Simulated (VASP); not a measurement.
Crystal: Pd.

```
CELL_PARAMETERS angstrom
1.47855 0.85364 1.90929
-1.47855 0.85364 1.90929
0.00000 -1.70728 1.90929
ATOMIC_POSITIONS crystal
Pd 0.00000 0.00000 0.00000
```

* Program: VASP 6.6.1
* Task: relaxation of cell and atoms
* Functional: PBEsol
* Potentials or basis: VASP PAW PBE potentials, release 64 (Pd)
* Cutoff: 500 eV
* k mesh: 9 × 9 × 9
* Occupations: gaussian, width 0.1 eV
* Spin: no spin polarisation

At the start: pressure 10.4 GPa; volume 14.46 Å³/atom.

Problem. How do energy, volume and symmetry change on relaxing?

Solution. Over 8 steps the energy falls by 240.4 meV/atom and the volume is 14.49 Å³/atom (+0.2 %); space group Fm-3m (No. 225, to 0.05 Å).

The path:
| step | energy change (eV) | largest force (eV/Å) | pressure (GPa) | volume (Å³) |
| --- | --- | --- | --- | --- |
| 1 | 0.0000 | 0.0000 | 10.36 | 14.46 |
| 2 | -0.0857 | 0.0000 | -16.79 | 16.41 |
| 3 | -0.1122 | 0.0000 | -9.86 | 15.70 |
| 4 | -0.2379 | 0.0000 | -1.69 | 14.62 |
| 5 | -0.2403 | 0.0000 | 0.22 | 14.48 |
| 6 | -0.2403 | 0.0000 | 0.58 | 14.45 |
| 7 | -0.2402 | 0.0000 | -0.90 | 14.56 |
| 8 | -0.2404 | 0.0000 | -0.01 | 14.49 |

Final structure:
```cif
data_structure
_symmetry_space_group_name_H-M 'P 1'
_symmetry_Int_Tables_number 1
_cell_length_a 2.7347
_cell_length_b 2.7347
_cell_length_c 2.7347
_cell_angle_alpha 60.093
_cell_angle_beta 60.093
_cell_angle_gamma 60.093
_cell_volume 14.49
loop_
_atom_site_label
_atom_site_type_symbol
_atom_site_fract_x
_atom_site_fract_y
_atom_site_fract_z
_atom_site_occupancy
Pd1 Pd 0.00000 0.00000 0.00000 1
```

Caveat: the PAW data sets were made with another functional, which shifts forces and pressure a little.

The PBEsol cell relaxation behind this took 42 s of wall time on one MPI rank of Intel Xeon 6975P-C. Command: `mpirun -np 1 vasp_std > vasp.out`. The host was shared with other jobs, which can slow a run.
